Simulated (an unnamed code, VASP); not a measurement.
**La2O3 in VASP and in the unnamed code**

The input INCAR:

```
SYSTEM = La2O3
PREC = Accurate
ENCUT = 600
EDIFF = 1E-6
ISMEAR = 0
SIGMA = 0.01
LREAL = .False.
LASPH = .True.
NELM = 100
ALGO = Normal
ISIF = 3
LWAVE = .False.
LCHARG = .False.
GGA = PE
IBRION = 2
NSW = 80
EDIFFG = -0.005
```

KPOINTS

```
regular mesh
0
Gamma
  8 8 5
  0 0 0
```

The input POSCAR:

```
La2O3
1.0
    3.9307779000      0.0000000000      0.0000000000
   -1.9653889000      3.4041535000      0.0000000000
    0.0000000000      0.0000000000      6.1119535000
La O
2 3
Direct
    0.6666666700      0.3333333300      0.7537643200
    0.3333333300      0.6666666700      0.2462356800
    0.6666666700      0.3333333300      0.3541093500
    0.3333333300      0.6666666700      0.6458906500
    0.0000000000      0.0000000000      0.0000000000
```

Input for the unnamed code:

```yaml
crystal:
  lattice:
    - [3.9307779, 0.0, 0.0]
    - [-1.9653889, 3.4041535, 0.0]
    - [0.0, 0.0, 6.1119535]
  atoms:
    - { symbol: La, position: [0.66666667, 0.33333333, 0.75376432] }
    - { symbol: La, position: [0.33333333, 0.66666667, 0.24623568] }
    - { symbol: O, position: [0.66666667, 0.33333333, 0.35410935] }
    - { symbol: O, position: [0.33333333, 0.66666667, 0.64589065] }
    - { symbol: O, position: [0.0, 0.0, 0.0] }
basis:
  ecutwfc: 420
  xc_grid: 2
hamiltonian:
  xc: pbe
  pseudopotentials: { kind: paw, paw: { folder: soft_1 } }
kpoints:
  mp_grid: { grid: [8, 8, 5] }
scf:
  occupations: { method: fixed }
  max_iter: 100
relax:
  f_tol: 0.005
  max_steps: 60
  cell: {}
output:
  forces: true
  stress: true
checkpoint:
  write: "../cell.run"
  compress: false
  write_wavefunctions: false
  write_every: 100000
```

Alike in both runs: task relaxation of cell and atoms; functional PBE; k mesh 8 × 8 × 5; no spin polarisation.

|  | VASP | unnamed code |
| --- | --- | --- |
| version | VASP 6.6.1 | unnamed code |
| potentials or method | VASP PAW PBE potentials, release 64 (La, O) | plane-wave PAW DFT |
| plane-wave cutoff (eV) | 600 | 420 |
| occupations | gaussian, width 0.01 eV | fixed |
| valence electrons in the cell | 40 | 40 |

The unnamed code gave:

| Item | Value |
| --- | --- |
| relaxed volume (Å³/atom) | 16.64 |
| relaxed length of the cell vector where the two differ most in proportion (Å) | 6.188 |

Q: Which values does VASP return?

A: Relaxed volume (Å³/atom): 16.59; relaxed length of the cell vector where the two differ most in proportion (Å): 6.179.

Neither program's run includes spin-orbit coupling.

Time and hardware:

- unnamed code: 16 s of wall time on 2 threads of an AMD EPYC 7R13 (Zen 3), started by `dft run input.yaml --threads 2 --pin off --max-ram 30146MiB --backend cpu --events-out ev --progress --plain --runs-dir out`.

Each run was timed once on a host shared with other jobs, which can slow it. The unnamed code's time covers its whole relaxation, of 9 steps. The unnamed code was a development build. These times show the scale of the cost.
